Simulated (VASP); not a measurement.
Here is a VASP 6.6.1 calculation.

File INCAR:

```
PREC = Accurate ; ENCUT = 600
EDIFF = 1E-6 ; ISMEAR = 0
SIGMA = 0.1 ; LREAL = False
LASPH = True ; NELM = 120
ALGO = Normal ; ISIF = 2
LWAVE = False ; LCHARG = True
GGA = PE ; LELF = True
LVHAR = True ; NBANDS = 34
GGA_COMPAT = False
```

KPOINTS

```
regular mesh
0
Gamma
  6 6 6
```

Contents of POSCAR:

```
Hf3N4
1.0
   -2.2293029625      2.2293029625      4.5137245830
    2.2293029625     -2.2293029625      4.5137245830
    2.2293029625      2.2293029625     -4.5137245830
Hf N
3 4
Direct
    0.2500000000      0.7500000000      0.5000000000
    0.5000000000      0.5000000000      0.0000000000
    0.7500000000      0.2500000000      0.5000000000
    0.0000000000      0.5000000000      0.5000000000
    0.2631874582      0.2631874582      0.0000000000
    0.5000000000      0.0000000000      0.5000000000
    0.7368125418      0.7368125418      0.0000000000
```

Potentials or basis: VASP PAW PBE potentials, release 64 (Hf_pv, N).

Run with:

```console
$ cat potpaw_PBE.64/Hf_pv/POTCAR potpaw_PBE.64/N/POTCAR > POTCAR
$ mpirun -np 1 vasp_std > vasp.out
```

(1) What does it give for the largest force?

(2) Predict the band gap on the k mesh.

(3) What does it give for the pressure?

Results:

(1) 0.080 eV/Å.

(2) zero (bands 25 and 26 overlap by 1.05 eV).

(3) -1.8 GPa.

Caveat: spin-orbit coupling is left out, which moves the levels of the heavy elements.

Cost: the PBE single point behind this (7 atoms in its input) took 4.1 min (wall time) on one MPI rank of virtual AMD Turin. The host was shared, so the time is rough.
